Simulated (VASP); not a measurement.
# InP in VASP: further runs

InP is run at these levels: LDA; tasks: single point.

All numbers are computed with VASP 6.6.1; they aren't measurements. Logs are shortened: lines on timing, memory, paths and dates and some standing lists are left out, and cuts for length are marked.

## (1) The cell of the first run

The cell holds a slab with vacuum, 2 atoms: a = 4.145 Å, b = 4.145 Å, c = 28.000 Å, α = 90.00°, β = 90.00°, γ = 120.00°.

## (2) Single point, LDA

The input, INCAR:

```
PREC = Accurate ; ENCUT = 400
EDIFF = 1E-6 ; ISMEAR = 0
SIGMA = 0.02 ; LREAL = F
LASPH = T ; NELM = 120
ALGO = Normal ; ISIF = 2
LWAVE = F ; LCHARG = T
LDIPOL = T ; IDIPOL = 3
DIPOL = 0.5 0.5 0.500 ; GGA = CA
LELF = T ; LVHAR = T
LVACPOTAV = T ; NBANDS = 16
GGA_COMPAT = F ; NELMDL = -8
```

The input, KPOINTS:

```
regular mesh
0
Gamma
  9 9 1
```

The input, POSCAR:

```
InP
1.0
    4.1450000000      0.0000000000      0.0000000000
   -2.0725000000      3.5896752987      0.0000000000
    0.0000000000      0.0000000000     28.0000000000
In P
1 1
Direct
    0.3333333333      0.6666666667      0.5101964286
    0.6666666667      0.3333333333      0.4898035714
```

Potentials or basis: VASP PAW LDA potentials, release 64 (In_d, P).

Command:

```sh
$ cat potpaw_LDA.64/In_d/POTCAR potpaw_LDA.64/P/POTCAR > POTCAR
$ mpirun -np 1 vasp_std > vasp.out
```

OUTCAR:

```text
PREC = Accurate
   ENCUT = 400
   EDIFF = 1E-6
   ISMEAR = 0
   LREAL = F
   LASPH = T
   NELM = 120
   ISIF = 2
   GGA = CA
   NELMDL = -8

 ion  position               nearest neighbor table
   1  0.333  0.667  0.510-   2 2.46   2 2.46   2 2.46
   2  0.667  0.333  0.490-   1 2.46   1 2.46   1 2.46

  LATTYP: Found a hexagonal cell.
 ALAT       =     4.1450000000
 C/A-ratio  =     6.7551266586

  Lattice vectors:

 A1 = (   4.1450000000,   0.0000000000,   0.0000000000)
 A2 = (  -2.0725000000,   3.5896752987,   0.0000000000)
 A3 = (   0.0000000000,   0.0000000000,  28.0000000000)

Analysis of symmetry for initial positions (statically):
=====================================================================
 Subroutine PRICEL returns:
 Original cell was already a primitive cell.

 Routine SETGRP: Setting up the symmetry group for a
 hexagonal supercell.

 Subroutine GETGRP returns: Found  6 space group operations
 (whereof  6 operations were pure point group operations)
 out of a pool of 24 trial point group operations.

The static configuration has the point symmetry C_3v.

Analysis of symmetry for dynamics (positions and initial velocities):
=====================================================================
 Subroutine PRICEL returns:
 Original cell was already a primitive cell.

 Routine SETGRP: Setting up the symmetry group for a
 hexagonal supercell.

 Subroutine GETGRP returns: Found  6 space group operations
 (whereof  6 operations were pure point group operations)
 out of a pool of 24 trial point group operations.

The dynamic configuration has the point symmetry C_3v.

 Subroutine INISYM returns: Found  6 space group operations
 (whereof  6 operations are pure point group operations),
 and found     1 'primitive' translations

----------------------------------------------------------------------------------------

                                     Primitive cell

  volume of cell :     416.6177

  direct lattice vectors                    reciprocal lattice vectors
     4.145000000  0.000000000  0.000000000     0.241254524  0.139288364  0.000000000
    -2.072500000  3.589675299  0.000000000     0.000000000  0.278576728  0.000000000
     0.000000000  0.000000000 28.000000000     0.000000000  0.000000000  0.035714286

  length of vectors
     4.145000000  4.145000000 28.000000000     0.278576728  0.278576728  0.035714286

  position of ions in fractional coordinates (direct lattice)
[... 70 lines left out ...]
   IBRION =     -1    ionic relax: 0-MD 1-quasi-New 2-CG
   NFREE  =      0    steps in history (QN), initial steepest desc. (CG)
   ISIF   =      2    stress and relaxation
   ISYM   =      2    0-nonsym 1-usesym 2-fastsym
   POTIM  = 0.5000    time-step for ionic-motion
   TEBEG  =    0.0;   TEEND  =   0.0 temperature during run
   PSTRESS=    0.0 pullay stress
   NELECT =      18.0000    total number of electrons
   NUPDOWN=      -1.0000    fix difference up-down
   EMIN   =  10.00;   EMAX   =-10.00  energy-range for DOS
   EFERMI =   0.00;   METHOD = LEGACY
   ISMEAR =     0;   SIGMA  =   0.02  broadening in eV -4-tet -1-fermi 0-gaus
   EFERMI_NEDOS =   21; number of points for ismear=-14 and -15
   IALGO  =     38    algorithm
   IMIX   =      4    mixing-type and parameters
     AMIX     =   0.40;   BMIX     =  1.00
     AMIX_MAG =   1.60;   BMIX_MAG =  1.00
  volume/ion in A,a.u.               =     208.31      1405.74
  Fermi-wavevector in a.u.,A,eV,Ry     =   0.574451  1.085555  4.489842  0.329994
  Thomas-Fermi vector in A             =   1.616145
   LORBIT       =      0    0 simple, 1 ext, 2 COOP (PROOUT), +10 PAW based schemes
   GGA     = CA    functional components
   LHFCALC =     F    Hartree Fock is set to
   AEXX    =    0.0000 exact exchange contribution
   IVDW    =     0    specifies the selected vdW correction
   LEPSILON=     F    determine dielectric tensor
   LRPA    =     F    only Hartree local field effects (RPA)
 non-spin polarized calculation
 Gauss-broadening in eV      SIGMA  =   0.02
  energy-cutoff  :      400.00
  volume of cell :      416.62
 maximum number of plane-waves:      7602
 NGX is ok and might be reduce to    28
   NGX = 13   NGY = 13   NGZ = 91

 dipolmoment           0.000000      0.000000      0.000002 electrons x Angstroem

 number of electron      17.9999996 magnetization

 dipolmoment           0.000000      0.000000     -0.087097 electrons x Angstroem

 Free energy of the ion-electron system (eV)
  ---------------------------------------------------
  ext. energy  EPLUGINS =         0.00000000
  ---------------------------------------------------
  free energy    TOTEN  =        -8.52938304 eV

  energy without entropy =       -8.52938304  energy(sigma->0) =       -8.52938304

 E-fermi :  -4.1225     XC(G=0):  -1.6395

 val. band max:       -4.2146686303   @ k =   0.3333   0.3333   0.0000
 cond. band min:      -2.8779050569   @ k =   0.0000   0.0000   0.0000
 fundamental gap:      1.3367635734
 Fermi energy:        -4.1225419382

 k-point     1 :       0.0000    0.0000    0.0000
  band No.  band energies     occupation
      1     -18.1906      2.00000
      2     -18.0730      2.00000
      3     -18.0730      2.00000
      4     -17.9479      2.00000
      5     -17.9479      2.00000
      6     -14.3461      2.00000
[... 205 lines left out ...]
      3     -18.0340      2.00000
      4     -17.9585      2.00000
      5     -17.9300      2.00000
      6     -12.6526      2.00000
[... 8 lines left out ...]
     15       3.7703      0.00000
     16       4.0530      0.00000

------------------------ aborting loop because EDIFF is reached ----------------------------------------

  FORCE on cell =-STRESS in cart. coord.  units (eV):
  Direction    XX          YY          ZZ          XY          YZ          ZX
  --------------------------------------------------------------------------------------
  -------------------------------------------------------------------------------------
  Total       -0.5018613     -0.5018613     -0.1470544      0.0000000      0.0000000      0.0000000
  in kB       -1.9299968     -1.9299968     -0.5655237      0.0000000      0.0000000      0.0000000
  external PRESSURE =      -1.4751725 kB  Pullay stress =       0.0000000 kB

 VOLUME and BASIS-vectors are now :
 -----------------------------------------------------------------------------
  energy-cutoff  :      400.00
  volume of cell :      416.62
      direct lattice vectors                 reciprocal lattice vectors
     4.145000000  0.000000000  0.000000000     0.241254524  0.139288364  0.000000000
    -2.072500000  3.589675299  0.000000000     0.000000000  0.278576728  0.000000000
     0.000000000  0.000000000 28.000000000     0.000000000  0.000000000  0.035714286

 POSITION                                       TOTAL-FORCE (eV/Angst)
 -----------------------------------------------------------------------------------
     -0.00000      2.39312     14.28550        -0.000000      0.000000     -0.229650
      2.07250      1.19656     13.71450         0.000000      0.000000      0.229650
 -----------------------------------------------------------------------------------
    total drift:                               -0.000000      0.000000     -0.000946

  FREE ENERGIE OF THE ION-ELECTRON SYSTEM (eV)
  ---------------------------------------------------
  free  energy   TOTEN  =        -8.5293830413 eV

  energy  without entropy=       -8.5293830413  energy(sigma->0) =       -8.52938304

 vacuum level on the upper side and lower side of the slab         0.675         1.734
```

OSZICAR:

```text
N       E                     dE             d eps       ncg     rms          rms(c)
DAV:   1     0.923603929057E+02    0.92360E+02   -0.58508E+03   472   0.618E+02
DAV:   2    -0.170229852101E+00   -0.92531E+02   -0.89924E+02   472   0.190E+02
DAV:   3    -0.894098210881E+01   -0.87708E+01   -0.87227E+01   528   0.636E+01
[... 18 lines left out ...]
DAV:  22    -0.852935330268E+01   -0.16525E-04   -0.54761E-07   464   0.292E-03    0.328E-03
DAV:  23    -0.852937246829E+01   -0.19166E-04   -0.10092E-06   336   0.327E-03    0.210E-03
DAV:  24    -0.852937630542E+01   -0.38371E-05   -0.56187E-08   416   0.124E-03    0.142E-03
DAV:  25    -0.852938225722E+01   -0.59518E-05   -0.20713E-07   336   0.131E-03    0.974E-04
DAV:  26    -0.852938304126E+01   -0.78404E-06   -0.12316E-08   400   0.511E-04
   1 F= -.85293830E+01 E0= -.85293830E+01  d E =-.170357E-12
```

stdout:

```text
POSCAR found type information on POSCAR InP
 POSCAR found :  2 types and       2 ions
 scaLAPACK will be used
 LDA part: xc-table for (Slater(with rela. corr.)+CA(PZ))
 , standard interpolation
 POSCAR, INCAR and KPOINTS ok, starting setup
 FFT: planning ... GRIDC
 FFT: planning ... GRID_SOFT
 FFT: planning ... GRID
 WAVECAR not read
 entering main loop
 -----------------------------------------------------------------------------
|                                                                             |
|           W    W    AA    RRRRR   N    N  II  N    N   GGGG   !!!           |
|           W    W   A  A   R    R  NN   N  II  NN   N  G    G  !!!           |
|           W    W  A    A  R    R  N N  N  II  N N  N  G       !!!           |
|           W WW W  AAAAAA  RRRRR   N  N N  II  N  N N  G  GGG   !            |
|           WW  WW  A    A  R   R   N   NN  II  N   NN  G    G                |
|           W    W  A    A  R    R  N    N  II  N    N   GGGG   !!!           |
|                                                                             |
|     Did not find any points to average over, which means that no vacuum     |
|     field-free region was found. Please increase the size of  your cell     |
|     in the dimension of the dipole correction to obtain accurate            |
|     workfunction values.                                                    |
|                                                                             |
 -----------------------------------------------------------------------------
```

Run time: 3.3 min. Hardware: 1 thread of Intel Xeon 8481C, shared host; peak memory 0.31 GiB.

Results:

| Property | Result |
| --- | --- |
| Free energy | -8.5294 eV |
| Largest force | 0.230 eV/Å |
| Band gap on the k mesh | 1.34 eV (least direct gap 1.35 eV) |

Forces on the atoms (eV/Å):
```
In   0.000  0.000 -0.230
P    0.000  0.000  0.230
```

Caveat: spin-orbit coupling is left out, which moves the levels of the heavy elements.

## (3) Single point, LDA

This run uses another cell than the first one.

The input, INCAR:

```
SYSTEM = InP
PREC     = Accurate       ! precision mode
ENCUT    = 400            ! plane-wave cutoff, eV
EDIFF    = 1E-6           ! SCF threshold, eV
ISMEAR   = 0              ! smearing method
SIGMA    = 0.02           ! smearing width, eV
LREAL    = .False.        ! projectors in reciprocal space
LASPH    = .True.         ! aspherical terms in the spheres
NELM     = 120            ! most SCF steps
ALGO     = Normal         ! electronic algorithm
ISIF     = 2              ! what is computed and relaxed
LWAVE    = .False.        ! write WAVECAR
LCHARG   = .False.        ! write CHGCAR
LDIPOL   = .True.       
IDIPOL   = 3            
DIPOL    = 0.5 0.5 0.500
NBANDS   = 16             ! bands
GGA_COMPAT= .False.      
NELMDL   = -8
```

The input, KPOINTS:

```
Automatic mesh
0
Gamma
  9 9 1
  0 0 0
```

The input, POSCAR:

```
InP
1.0
    3.9460000000      0.0000000000      0.0000000000
   -1.9730000000      3.4173362433      0.0000000000
    0.0000000000      0.0000000000     28.0000000000
In P
1 1
Direct
    0.3333333333      0.6666666667      0.5153035714
    0.6666666667      0.3333333333      0.4846964286
```

Potentials or basis: VASP PAW LDA potentials, release 64 (In_d, P).

Command:

```sh
$ cat potpaw_LDA.64/In_d/POTCAR potpaw_LDA.64/P/POTCAR > POTCAR
$ mpirun -np 1 vasp_std > vasp.out
```

It took 2.1 min on 1 thread of Intel Xeon 8481C, shared host; peak memory 0.31 GiB.

It converged, with:

```yaml
Free_energy: -8.3324 eV
Largest_force: 0.663 eV/Å
Band_gap_on_the_k_mesh: 0.97 eV (least direct gap 1.27 eV)
```

Forces in eV/Å, atoms in the order of the input:
```
In   0.000  0.000 -0.663
P    0.000  0.000  0.663
```

Levels at points of the mesh, in eV from the valence-band top:
| k point | band 5 | band 6 | band 7 | band 8 | band 9 | band 10 | band 11 | band 12 | band 13 | band 14 |
| --- | --- | --- | --- | --- | --- | --- | --- | --- | --- | --- |
| (0.00, 0.00, 0.00) | -14.15 | -10.94 | -3.38 | 0.00 | 0.00 | 1.27 | 2.75 | 3.90 | 4.37 | 5.05 |

Caveat: spin-orbit coupling is left out, which moves the levels of the heavy elements.
